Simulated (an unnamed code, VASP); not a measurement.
## NbSiO4: VASP beside the unnamed code

```
CELL_PARAMETERS angstrom
3.62076 0.00000 0.00000
-1.81038 3.13567 0.00000
0.00000 0.00000 5.11636
ATOMIC_POSITIONS crystal
Nb 0.00000 0.00000 0.50000
Si 0.00000 0.00000 0.00000
O 0.33333 0.66667 0.72538
O 0.33333 0.66667 0.27462
O 0.66667 0.33333 0.72538
O 0.66667 0.33333 0.27462
```

Change from the starting cell: species swapped into the TiCrB4 type (P6/mmm, No. 191).

Alike in both runs: functional PBE; k mesh 12 × 12 × 8; occupations gaussian, width 0.1 eV; no spin polarisation.

The unnamed code relaxed the structure, and its values are those at the end. VASP's run is a single point on that final structure, the one shown.

|  | VASP | unnamed code |
| --- | --- | --- |
| version | VASP 6.6.1 | unnamed code |
| potentials or method | VASP PAW PBE potentials, release 64 (Nb_sv, Si, O) | scalar-relativistic, plane waves, PAW |
| plane-wave cutoff (eV) | 520 | 420 |
| valence electrons in the cell | 41 | 41 |

VASP gave:

- gap on the k mesh at the Fermi level (eV): none
- pressure (GPa): -0.2

Which values does the unnamed code return?

gap on the k mesh at the Fermi level (eV): none; pressure (GPa): 0.0.

A gap of «none» marks a metal or a gap that the smearing closes. The functional is the same, so the differences come from potentials, cutoffs and numerics.

Time and hardware:

- unnamed code: 120 s of wall time on 1 thread of an Intel Xeon at 2.5 GHz (Skylake/Cascade Lake), started by `dft run input.yaml --threads 1 --pin off --max-ram 2560MiB --backend cpu --events-out ev --progress --plain --runs-dir out`.

Each run was timed once on a shared host, so it is rough. The unnamed code's time covers its whole relaxation, of 7 steps. The unnamed code was a development build.
